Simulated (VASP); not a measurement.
# LiH (F-43m) in VASP: single point with HSE06

Aim: the single point of LiH with HSE06.

All numbers are computed with VASP 6.6.1; they aren't measurements. Logs are shortened: lines on timing, memory, paths and dates and some standing lists are left out, and cuts for length are marked.

### 1 The cell of the first run

The structure is cubic, space group F-43m (No. 216). Conventional cell: a = 4.285 Å, b = 4.285 Å, c = 4.285 Å, α = 90.00°, β = 90.00°, γ = 90.00°. Li (site symmetry -43m) has 4 H at 1.86 Å within 2.5 Å. H (site symmetry -43m) has 4 Li at 1.86 Å within 2.5 Å.

### 2 Single point, HSE06

POSCAR reads:

```
LiH
1.0
    0.0000000000      2.1424227389      2.1424227389
    2.1424227389      0.0000000000      2.1424227389
    2.1424227389      2.1424227389      0.0000000000
Li H
1 1
Direct
    0.7500000000      0.7500000000      0.7500000000
    0.5000000000      0.5000000000      0.5000000000
```

INCAR.step1 reads:

```
  PREC = Accurate
  ENCUT = 520
  EDIFF = 1E-5
  ISMEAR = 0
  SIGMA = 0.02
  LREAL = F
  LASPH = T
  NELM = 100
  ALGO = Normal
  ISIF = 2
  LWAVE = T
  LCHARG = F
  NBANDS = 9
  GGA = PE
```

INCAR.step2 reads:

```
  PREC = Accurate
  ENCUT = 520
  EDIFF = 1E-6
  ISMEAR = 0
  SIGMA = 0.02
  LREAL = F
  LASPH = T
  NELM = 100
  ALGO = Normal
  ISIF = 2
  LWAVE = F
  LCHARG = F
  GGA = PE
  LHFCALC = T
  HFSCREEN = 0.2079
  PRECFOCK = Normal
  NBANDS = 9
  ISTART = 1
```

KPOINTS reads:

```
Automatic mesh
0
Gamma
  8 8 8
```

Potentials or basis: VASP PAW PBE potentials, release 64 (Li_sv, H).

Run with:

```sh
> cat potpaw_PBE.64/Li_sv/POTCAR potpaw_PBE.64/H/POTCAR > POTCAR
> cp INCAR.step1 INCAR
> mpirun -np 1 vasp_std > vasp.out
> cp INCAR.step2 INCAR
> mpirun -np 1 vasp_std > vasp.out
```

OUTCAR:

```text
PREC = Accurate
   ENCUT = 520
   EDIFF = 1E-6
   ISMEAR = 0
   LREAL = F
   LASPH = T
   NELM = 100
   ISIF = 2
   GGA = PE
   LHFCALC = T
   HFSCREEN = 0.2079
   PRECFOCK = Normal
   ISTART = 1

 ion  position               nearest neighbor table
   1  0.750  0.750  0.750-
   2  0.500  0.500  0.500-

  LATTYP: Found a face centered cubic cell.
 ALAT       =     4.2848454778

  Lattice vectors:

 A1 = (   0.0000000000,   2.1424227389,   2.1424227389)
 A2 = (   2.1424227389,   0.0000000000,   2.1424227389)
 A3 = (   2.1424227389,   2.1424227389,   0.0000000000)

Analysis of symmetry for initial positions (statically):
=====================================================================
 Subroutine PRICEL returns:
 Original cell was already a primitive cell.

 Routine SETGRP: Setting up the symmetry group for a
 face centered cubic supercell.

 Subroutine GETGRP returns: Found 24 space group operations
 (whereof 24 operations were pure point group operations)
 out of a pool of 48 trial point group operations.

The static configuration has the point symmetry T_d .

Analysis of symmetry for dynamics (positions and initial velocities):
=====================================================================
 Subroutine PRICEL returns:
 Original cell was already a primitive cell.

 Routine SETGRP: Setting up the symmetry group for a
 face centered cubic supercell.

 Subroutine GETGRP returns: Found 24 space group operations
 (whereof 24 operations were pure point group operations)
 out of a pool of 48 trial point group operations.

The dynamic configuration has the point symmetry T_d .

 Subroutine INISYM returns: Found 24 space group operations
 (whereof 24 operations are pure point group operations),
 and found     1 'primitive' translations

----------------------------------------------------------------------------------------

                                     Primitive cell

  volume of cell :      19.6673

  direct lattice vectors                    reciprocal lattice vectors
     0.000000000  2.142422739  2.142422739    -0.233380645  0.233380645  0.233380645
     2.142422739  0.000000000  2.142422739     0.233380645 -0.233380645  0.233380645
     2.142422739  2.142422739  0.000000000     0.233380645  0.233380645 -0.233380645

  length of vectors
     3.029843294  3.029843294  3.029843294     0.404227134  0.404227134  0.404227134

  position of ions in fractional coordinates (direct lattice)
     0.750000000  0.750000000  0.750000000
[... 93 lines left out ...]
   ISMEAR =     0;   SIGMA  =   0.02  broadening in eV -4-tet -1-fermi 0-gaus
   EFERMI_NEDOS =   21; number of points for ismear=-14 and -15
   IALGO  =     38    algorithm
   IMIX   =      1    mixing-type and parameters
     AMIX     =   0.40;   BMIX     =  1.00
     AMIX_MAG =   1.60;   BMIX_MAG =  1.00
  volume/ion in A,a.u.               =       9.83        66.36
  Fermi-wavevector in a.u.,A,eV,Ry     =   0.962749  1.819331 12.611040  0.926885
  Thomas-Fermi vector in A             =   2.092235
   LORBIT       =      0    0 simple, 1 ext, 2 COOP (PROOUT), +10 PAW based schemes
   GGA     = PE    functional components
   LHFCALC =     T    Hartree Fock is set to
   PRECFOCK=normal    Normal, Fast or Accurate (Low or Medium for compatibility)
   ENCUT4O =  -1.0   cutoff for four orbital integrals eV
   NKREDX  =     1    reduce k-point grid by
   NKREDY  =     1    reduce k-point grid by
   NKREDZ  =     1    reduce k-point grid by
   AEXX    =    0.2500 exact exchange contribution
   HFSCREEN=    0.2079 screening length (either q_TF or 0.3 A-1)
   HFSCREENC=   0.2079 screening length for correlation (either q_TF or 0.3 A-1)
   ENCUTFOCK=  -1.0 apply spherical cutoff to Coloumb kernel
   IVDW    =     0    specifies the selected vdW correction
   LEPSILON=     F    determine dielectric tensor
   LRPA    =     F    only Hartree local field effects (RPA)
 non-spin polarized calculation
 Gauss-broadening in eV      SIGMA  =   0.02
  energy-cutoff  :      520.00
  volume of cell :       19.67
 maximum number of plane-waves:       544
 NGX is ok and might be reduce to    24

 number of electron       3.9999993 magnetization

 Free energy of the ion-electron system (eV)
  ---------------------------------------------------
  ext. energy  EPLUGINS =         0.00000000
  ---------------------------------------------------
  free energy    TOTEN  =        -6.68280335 eV

  energy without entropy =       -6.68280335  energy(sigma->0) =       -6.68280335

 E-fermi :  -2.2910     XC(G=0):  -6.4898

 val. band max:       -2.4123437137   @ k =  -0.2500   0.5000   0.2500
 cond. band min:       2.8389785973   @ k =   0.5000   0.0000   0.0000
 fundamental gap:      5.2513223111
 Fermi energy:        -2.2909593892

 k-point     1 :       0.0000    0.0000    0.0000
  band No.  band energies     occupation
      1     -48.6673      2.00000
      2      -6.5758      2.00000
      3      12.2802      0.00000
      4      16.4841      0.00000
      5      16.4841      0.00000
      6      16.4841      0.00000
      7      19.0375      0.00000
      8      19.0375      0.00000
      9      19.0375      0.00000
[... 265 lines left out ...]
 k-point    24 :      -0.3750    0.2500    0.1250
  band No.  band energies     occupation
      1     -48.6370      2.00000
      2      -3.0552      2.00000
      3       3.3993      0.00000
      4       9.5982      0.00000
      5      11.5262      0.00000
      6      15.7761      0.00000
      7      19.3257      0.00000
      8      22.6199      0.00000
      9      24.8129      0.00000

 [... further k-points ...]

------------------------ aborting loop because EDIFF is reached ----------------------------------------

  FORCE on cell =-STRESS in cart. coord.  units (eV):
  Direction    XX          YY          ZZ          XY          YZ          ZX
  --------------------------------------------------------------------------------------
  -------------------------------------------------------------------------------------
  Total       -0.0459559     -0.0459559     -0.0459559      0.0000000      0.0000000     -0.0000000
  in kB       -3.7437468     -3.7437468     -3.7437468      0.0000000      0.0000000     -0.0000000
  external PRESSURE =      -3.7437468 kB  Pullay stress =       0.0000000 kB

 VOLUME and BASIS-vectors are now :
 -----------------------------------------------------------------------------
  energy-cutoff  :      520.00
  volume of cell :       19.67
      direct lattice vectors                 reciprocal lattice vectors
     0.000000000  2.142422739  2.142422739    -0.233380645  0.233380645  0.233380645
     2.142422739  0.000000000  2.142422739     0.233380645 -0.233380645  0.233380645
     2.142422739  2.142422739  0.000000000     0.233380645  0.233380645 -0.233380645

 POSITION                                       TOTAL-FORCE (eV/Angst)
 -----------------------------------------------------------------------------------
      3.21363      3.21363      3.21363         0.000000      0.000000      0.000000
      2.14242      2.14242      2.14242        -0.000000     -0.000000     -0.000000
 -----------------------------------------------------------------------------------
    total drift:                               -0.000001     -0.000000     -0.000000

  FREE ENERGIE OF THE ION-ELECTRON SYSTEM (eV)
  ---------------------------------------------------
  free  energy   TOTEN  =        -6.6828033502 eV

  energy  without entropy=       -6.6828033502  energy(sigma->0) =       -6.68280335
```

Run time: 4.7 min. Hardware: 1 thread of Intel Xeon Platinum 8375C at 2.90GHz (Ice Lake), shared host; peak memory 0.24 GiB.

Results:

| Property | Result |
| --- | --- |
| Free energy | -6.6828 eV |
| Band gap on the k mesh | 5.25 eV (least direct gap 6.43 eV) |

Levels at points of the mesh, in eV from the valence-band top:
```csv
k point,band 1,band 2,band 3,band 4,band 5,band 6,band 7
"(0.00, 0.00, 0.00)",-46.25,-4.16,14.69,18.90,18.90,18.90,21.45
"(0.50, 0.00, 0.00)",-46.23,-1.18,5.25,16.64,16.64,17.66,20.48
"(0.50, 0.50, 0.00)",-46.22,-0.37,8.33,11.27,12.15,12.15,19.97
```

Caveat: the cutoff is under 1.25 times the usual one of these potentials, so pressure, stress and relaxed cells hold a basis-set (Pulay) error; the PAW data sets were made with another functional, which shifts forces and pressure a little.
